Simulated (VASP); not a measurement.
# GaAs in VASP: a series of runs, part 2 of 2

VASP 6.6.1.

## Step 3: Single point, PBE

This run uses another cell than the first one.

INCAR

```
SYSTEM = GaAs
PREC = Accurate
ENCUT = 520
EDIFF = 1E-7
ISMEAR = -1
SIGMA = 0.02
LREAL = .False.
LASPH = .True.
NELM = 80
ALGO = Normal
ISIF = 2
LWAVE = .False.
LCHARG = .True.
LDIPOL = .True.
IDIPOL = 3
DIPOL = 0.5 0.5 0.500
GGA = PE
LELF = .True.
LVHAR = .True.
LVACPOTAV = .True.
NBANDS = 26
```

KPOINTS

```
regular mesh
0
Gamma
  8 5 1
  0 0 0
```

POSCAR

```
GaAs
1.0
    4.0620561046      0.0000000000      0.0000000000
    0.0000000000      5.7446148342      0.0000000000
    0.0000000000      0.0000000000     18.0310000000
Ga As
2 2
Direct
    0.0000000000      0.8750000000      0.4436795504
    0.5000000000      0.3750000000      0.5563204496
    0.5000000000      0.6250000000      0.4436795504
    0.0000000000      0.1250000000      0.5563204496
```

Potentials or basis: VASP PAW PBE potentials, release 64 (Ga_d, As).

The run is started by

```console
$ cat potpaw_PBE.64/Ga_d/POTCAR potpaw_PBE.64/As/POTCAR > POTCAR
$ mpirun -np 1 vasp_std > vasp.out
```

OUTCAR:

```text
SYSTEM = GaAs
   PREC = Accurate
   ENCUT = 520
   EDIFF = 1E-7
   ISMEAR = -1
   LREAL = .False.
   LASPH = .True.
   NELM = 80
   ISIF = 2
   GGA = PE

 ion  position               nearest neighbor table
   1  0.000  0.875  0.444-   3 2.49   3 2.49   4 2.49
   2  0.500  0.375  0.556-   4 2.49   4 2.49   3 2.49
   3  0.500  0.625  0.444-   1 2.49   1 2.49   2 2.49
   4  0.000  0.125  0.556-   2 2.49   2 2.49   1 2.49

  LATTYP: Found a simple orthorhombic cell.
 ALAT       =     4.0620561046
 B/A-ratio  =     1.4142135624
[... 628 lines left out ...]
  -------------------------------------------------------------------------------------
  Total       -0.9409316     -1.5475894     -1.0152218      0.0000000      0.0000000      0.0000000
  in kB       -3.5829602     -5.8930439     -3.8658488      0.0000000      0.0000000      0.0000000
  external PRESSURE =      -4.4472843 kB  Pullay stress =       0.0000000 kB

 VOLUME and BASIS-vectors are now :
 -----------------------------------------------------------------------------
  energy-cutoff  :      520.00
  volume of cell :      420.75
      direct lattice vectors                 reciprocal lattice vectors
     4.062056105  0.000000000  0.000000000     0.246180745  0.000000000  0.000000000
     0.000000000  5.744614834  0.000000000     0.000000000  0.174076075  0.000000000
     0.000000000  0.000000000 18.031000000     0.000000000  0.000000000  0.055460041

 POSITION                                       TOTAL-FORCE (eV/Angst)
 -----------------------------------------------------------------------------------
      0.00000      5.02654      7.99999         0.000000     -0.342763      0.917758
      2.03103      2.15423     10.03101         0.000000     -0.342763     -0.917758
      2.03103      3.59038      7.99999         0.000000      0.342763     -0.419052
      0.00000      0.71808     10.03101         0.000000      0.342763      0.419052
 -----------------------------------------------------------------------------------
    total drift:                                0.000000     -0.000149      0.000000

  FREE ENERGIE OF THE ION-ELECTRON SYSTEM (eV)
  ---------------------------------------------------
  free  energy   TOTEN  =       -14.2722333321 eV

  energy  without entropy=      -14.2722333320  energy(sigma->0) =      -14.27223333

 vacuum level on the upper side and lower side of the slab         1.780         1.780
```

Wall time 2.9 min (1 thread of Intel Xeon 6975P-C (Granite Rapids), shared host); peak memory 0.51 GiB.

What came out:

```
Free energy            : -14.2722 eV
Largest force          : 0.980 eV/Å
Band gap on the k mesh : 0.89 eV (least direct gap 1.18 eV)
```

Forces in eV/Å, atoms in the order of the input:
```
Ga   0.000 -0.343  0.918
Ga   0.000 -0.343 -0.918
As   0.000  0.343 -0.419
As   0.000  0.343  0.419
```

## Step 4: Single point, PBE

This run uses another cell than the first one.

INCAR

```
SYSTEM = GaAs
  ALGO = Normal
  DIPOL = 0.5 0.5 0.500
  EDIFF = 1E-6
  ENCUT = 520
  GGA = PE
  IDIPOL = 3
  ISIF = 2
  ISMEAR = -1
  LASPH = .True.
  LCHARG = .False.
  LDIPOL = .True.
  LREAL = .False.
  LWAVE = .False.
  NBANDS = 26
  NELM = 60
  PREC = Accurate
  SIGMA = 0.02
```

KPOINTS

```
k-points
0
Gamma
  8 5 1
  0 0 0
```

POSCAR

```
GaAs
1.0
    4.0620561046      0.0000000000      0.0000000000
    0.0000000000      5.7446148342      0.0000000000
    0.0000000000      0.0000000000     18.0310000000
Ga As
2 2
Direct
    0.0000000000      0.8377990090      0.4839324586
    0.5000000000      0.3378020738      0.5160683912
    0.5000000000      0.6621985434      0.4299941212
    0.0000000000      0.1622003738      0.5700050290
```

The run is started by

```console
$ cat potpaw_PBE.64/Ga_d/POTCAR potpaw_PBE.64/As/POTCAR > POTCAR
$ mpirun -np 1 vasp_std > vasp.out
```

It took 2.6 min on 1 thread of Intel Xeon 6975P-C (Granite Rapids), shared host; peak memory 0.52 GiB.

The run converged. Its results:

```
Free energy            : -15.2748 eV
Largest force          : 0.029 eV/Å
Band gap on the k mesh : 1.50 eV (least direct gap 1.73 eV)
```

Forces on the atoms (eV/Å):
```
Ga   0.000 -0.001  0.002
Ga   0.000 -0.001 -0.002
As   0.000  0.001 -0.029
As   0.000  0.001  0.029
```

Levels at points of the mesh, in eV from the valence-band top:
```
           k point  band 15  band 16  band 17  band 18  band 19  band 20  band 21  band 22
(0.00, 0.00, 0.00)    -1.68    -1.52    -1.06     0.00     1.73     1.99     2.50     4.34
(0.50, 0.00, 0.00)    -2.13    -2.13    -0.79    -0.79     1.74     1.74     3.08     3.08
```

## Step 5: Overview

| cell | gap on the mesh (eV) | largest force (eV/Å) |
| --- | --- | --- |
| a = 4.062, b = 5.745, c = 13.524 Å, 4 atoms, atomic positions A | 1.50 | 0.03 |
| a = 4.062, b = 5.745, c = 18.031 Å, 4 atoms, atomic positions B | 0.89 | 0.98 |
| a = 4.062, b = 5.745, c = 18.031 Å, 4 atoms, atomic positions A | 1.50 | 0.03 |

Alike in all rows: task single point; level PBE; potentials or basis VASP PAW PBE potentials, release 64 (Ga_d, As); no spin polarisation; k mesh 8 × 5 × 1; cutoff (eV) 520; smearing fermi-dirac 0.02 eV.

Total energies depend on the potentials used, so only differences within one code and one set of settings carry meaning.
